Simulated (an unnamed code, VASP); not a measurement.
**One calculation of SnSe2, two programs**

INCAR

```
SYSTEM = SnSe2
PREC = Accurate
ENCUT = 600
EDIFF = 1E-7
ISMEAR = 0
SIGMA = 0.01
LREAL = .False.
LASPH = .True.
NELM = 100
ALGO = Normal
ISIF = 3
LWAVE = .False.
LCHARG = .False.
GGA = PE
IBRION = 2
NSW = 80
EDIFFG = -0.05
```

File KPOINTS:

```
Automatic mesh
0
Gamma
  6 6 4
  0 0 0
```

File POSCAR:

```
SnSe2
1.0
    3.8110000000      0.0000000000      0.0000000000
   -1.9055000000      3.3004200000      0.0000000000
    0.0000000000      0.0000000000      6.1360000000
Sn Se
1 2
Direct
    0.0000000000      0.0000000000      0.0000000000
    0.3333333333      0.6666666667      0.2490000000
    0.6666666667      0.3333333333      0.7510000000
```

Input for the unnamed code:

```yaml
crystal:
  lattice:
    - [3.811, 0.0, 0.0]
    - [-1.9055, 3.30042, 0.0]
    - [0.0, 0.0, 6.136]
  atoms:
    - { symbol: Sn, position: [0.0, 0.0, 0.0] }
    - { symbol: Se, position: [0.3333333333333333, 0.6666666666666666, 0.249] }
    - { symbol: Se, position: [0.6666666666666666, 0.3333333333333333, 0.751] }
basis:
  ecutwfc: 476.19925930478996
kpoints:
  mp_grid:
    grid: [6, 6, 4]
hamiltonian:
  xc: pbe
  dispersion: none
scf:
  occupations:
    method: fixed
relax:
  f_tol: 0.05
  cell: {}
```

Alike in both runs: task relaxation of cell and atoms; functional PBE; k mesh 6 × 6 × 4; no spin polarisation.

|  | VASP | unnamed code |
| --- | --- | --- |
| version | VASP 6.6.1 | unnamed code |
| potentials or method | VASP PAW PBE potentials, release 64 (Sn_d, Se), cutoff 600 eV | plane waves, PAW |
| occupations | gaussian, width 0.01 eV | fixed |
| valence electrons in the cell | 26 | 46 |

```tsv
	VASP	unnamed code	unnamed code less VASP
relaxed volume (Å³/atom)	30.20	30.08	-0.121
relaxed cell length with the largest relative difference (Å)	6.966	6.936	-0.0304
```

VASP's potentials hold 26 valence electrons a cell and the unnamed code's 46, so a difference there can come from the potentials and not from the codes.

Noted on VASP's run: the volume moved by over 15 %.
